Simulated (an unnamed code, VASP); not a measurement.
One calculation of ZnF2, two programs

Contents of INCAR:

```
SYSTEM = ZnF2
ALGO = Normal ; EDIFF = 1E-7
EDIFFG = -0.002 ; ENCUT = 520
GGA_COMPAT = .False. ; IBRION = 2
ISIF = 2 ; ISMEAR = 0
LASPH = .True. ; LCHARG = .False.
LREAL = .False. ; LWAVE = .False.
NELM = 120 ; NELMIN = 4
NSW = 100 ; PREC = Accurate
SIGMA = 0.01
```

The input KPOINTS:

```
k-points
0
Gamma
  4 4 6
  0 0 0
```

The input POSCAR:

```
ZnF2
1.0
    4.5995901601      0.0000000000      0.0000000000
    0.0000000000      4.5995901601      0.0000000000
    0.0000000000      0.0000000000      3.0672543084
Zn F
2 4
Direct
    0.0000000000      0.0000000000      0.0000000000
    0.5000000000      0.5000000000      0.5000000000
    0.3032744591      0.3032744591      0.0000000000
    0.1967255409      0.8032744591      0.5000000000
    0.6967255409      0.6967255409      0.0000000000
    0.8032744591      0.1967255409      0.5000000000
```

Input for the unnamed code:

```yaml
crystal:
  lattice:
    - [4.59959016006, 0.0, 0.0]
    - [0.0, 4.59959016006, 0.0]
    - [0.0, 0.0, 3.06725430839]
  atoms:
    - { symbol: Zn, position: [0.0, 0.0, 0.0] }
    - { symbol: Zn, position: [0.5, 0.5, 0.5] }
    - { symbol: F, position: [0.303274459148, 0.303274459148, 0.0] }
    - { symbol: F, position: [0.196725540852, 0.803274459148, 0.5] }
    - { symbol: F, position: [0.696725540852, 0.696725540852, 0.0] }
    - { symbol: F, position: [0.803274459148, 0.196725540852, 0.5] }
kpoints:
  mp_grid: { grid: [4, 4, 6] }
scf:
  occupations: { method: fixed }
hamiltonian:
  xc: lda
  pseudopotentials: { kind: paw }
relax:
  f_tol: 0.002
  max_steps: 80
output:
  forces: true
  stress: true
  write_density: true
  write_potential: true
  elf: true
  volumetric_format: npy
```

Change from the starting cell: volume scaled by 0.980, atoms relaxed by PAW.

Alike in both runs: task relaxation of the atoms; functional LDA; k mesh 4 × 4 × 6; no spin polarisation.

```csv
,VASP,unnamed code
version,VASP 6.6.1,unnamed code
potentials or method,"VASP PAW LDA potentials, release 64 (Zn, F)","PAW with the unnamed code's default frozen-core files, scalar-relativistic"
plane-wave cutoff (eV),520,420
occupations,"gaussian, width 0.01 eV",fixed
valence electrons in the cell,52,52
```

VASP gave:

| Quantity | Value |
| --- | --- |
| gap on the k mesh at the Fermi level, each at its own relaxed structure (eV) | 3.42 |

What did the unnamed code give for the same quantities?

gap on the k mesh at the Fermi level, each at its own relaxed structure (eV): 3.48.

LDA's correlation is that of Perdew and Zunger in VASP and of Perdew and Wang (1992) in the unnamed code. The unnamed code's warnings: stress scf threshold loose.

Cost of the runs:

- unnamed code: 5.1 s of wall time on 2 threads of an Arm Neoverse V1, started by `dft run input.yaml --threads 2 --pin off --max-ram 6144MiB --backend cpu --events-out ev --progress --plain --runs-dir out`.

Each run was timed once on a host shared with other jobs, which can slow it. The unnamed code's time covers its whole relaxation, of 4 steps. The unnamed code was a development build.
